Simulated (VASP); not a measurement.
Set up this calculation in VASP 6.6.1, as the native input.

| Item | Value |
| --- | --- |
| Task | single point |
| Functional | PBE |
| Potentials or basis | VASP PAW PBE potentials, release 64 (B, N, Cl) |
| Cutoff | 520 eV |
| k mesh | 12 × 12 × 8 |
| Occupations | gaussian, width 0.1 eV |
| Spin | no spin polarisation |
| Dipole correction | no |
| Further INCAR settings | ALGO = Normal; EDIFF = 1e-06; NBANDS = 22 |

The structure of B3N2Cl lies in POSCAR:

```
B3N2Cl
1.0
    3.4936348717      0.0000000000      0.0000000000
    0.0000000000      3.4936348717      0.0000000000
    0.0000000000      0.0000000000      5.5410116319
B N Cl
3 2 1
Direct
    0.0000000000      0.5000000000      0.8626587721
    0.5000000000      0.0000000000      0.8626587721
    0.0000000000      0.0000000000      0.6186302029
    0.0000000000      0.5000000000      0.6171629509
    0.5000000000      0.0000000000      0.6171629509
    0.5000000000      0.5000000000      0.0473052014
```

The cell was generated, and may not be a known phase.

One way to write it, as run:

INCAR

```
SYSTEM = B3N2Cl
ALGO     = Normal         ! electronic algorithm
EDIFF    = 1E-6           ! SCF threshold, eV
ENCUT    = 520            ! plane-wave cutoff, eV
GGA      = PE             ! functional
ISIF     = 2              ! what is computed and relaxed
ISMEAR   = 0              ! smearing method
LASPH    = .TRUE.         ! aspherical terms in the spheres
LCHARG   = .TRUE.         ! write CHGCAR
LELF     = .TRUE.         ! ELF
LREAL    = .FALSE.        ! projectors in reciprocal space
LVHAR    = .TRUE.       
LWAVE    = .FALSE.        ! write WAVECAR
NBANDS   = 22             ! bands
NELM     = 60             ! most SCF steps
PREC     = Accurate       ! precision mode
SIGMA    = 0.1            ! smearing width, eV
```

KPOINTS

```
k-points
0
G
  12 12 8
  0 0 0
```

Potentials or basis: VASP PAW PBE potentials, release 64 (B, N, Cl).

The run is started by

```bash
$ cat potpaw_PBE.64/B/POTCAR potpaw_PBE.64/N/POTCAR potpaw_PBE.64/Cl/POTCAR > POTCAR
$ mpirun -np 1 vasp_std > vasp.out
```

Results of the run:

```yaml
Pressure: 0.1 GPa
Largest_force: 0.044 eV/Å
Band_gap_on_the_k_mesh: zero (bands 13 and 14 overlap by 1.42 eV)
```

Caveat: this functional lacks dispersion, which binds layers or chains, so the pressure and a relaxed spacing across them are unreliable.

Wall time 77 s on 1 thread of Intel(R) Xeon(R) 6975P-C (Granite Rapids), on a shared host, peak memory 0.3 GiB.
